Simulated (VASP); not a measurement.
A run of VASP 6.6.1 is set up as follows.

Contents of INCAR:

```
SYSTEM = Cu
ALGO = Normal
EDIFF = 1E-6
EDIFFG = -0.005
ENCUT = 600
GGA = PE
IBRION = 2
ISIF = 3
ISMEAR = -1
LASPH = .TRUE.
LCHARG = .FALSE.
LREAL = .FALSE.
LWAVE = .FALSE.
NELM = 80
NSW = 32
PREC = Accurate
PSTRESS = 600.0
SIGMA = 0.05
```

KPOINTS

```
k-points
0
G
  19 19 19
  0 0 0
```

File POSCAR:

```
Cu
1.0
   -2.1165562024      2.1165562024      1.1243534111
    2.1165562024     -2.1165562024      1.1243534111
    2.1165562024      2.1165562024     -1.1243534111
Cu
2
Direct
   -0.3750000000     -0.1250000000     -0.2500000000
    0.3750000000      0.1250000000      0.2500000000
```

Potentials or basis: VASP PAW PBE potentials, release 64 (Cu).

Launch:

```bash
$ cat potpaw_PBE.64/Cu/POTCAR > POTCAR
$ mpirun -np 1 vasp_std > vasp.out
```

Q: Estimate the relaxed volume.

A: 10.09 Å³/atom.

Q: Predict the relaxed cell.

A: a = 3.199 Å, b = 3.199 Å, c = 3.199 Å, α = 97.10°, β = 97.10°, γ = 138.82°.

Q: What does it give for the band gap on the k mesh?

A: Zero (bands 11 and 12 overlap by 5.88 eV).

Q: What does it give for the space group after relaxing (to 0.1 Å)?

A: I4_1/amd (No. 141).

The path:
```csv
step,energy change (eV),largest force (eV/Å),pressure (GPa),volume (Å³)
1,0.0000,0.0000,60.75,20.15
2,-0.0510,0.0000,58.12,20.29
3,-0.0134,0.0000,60.01,20.18
```

Caveat: the cell is relaxed towards a set pressure, so the run minimises the enthalpy, not the energy.

Cost: the PBE cell relaxation behind this (2 atoms in its input) took 8.7 min (wall time) on one MPI rank of Intel Xeon Platinum 8259CL (Skylake/Cascade Lake). The host was shared with other jobs, which can slow a run.
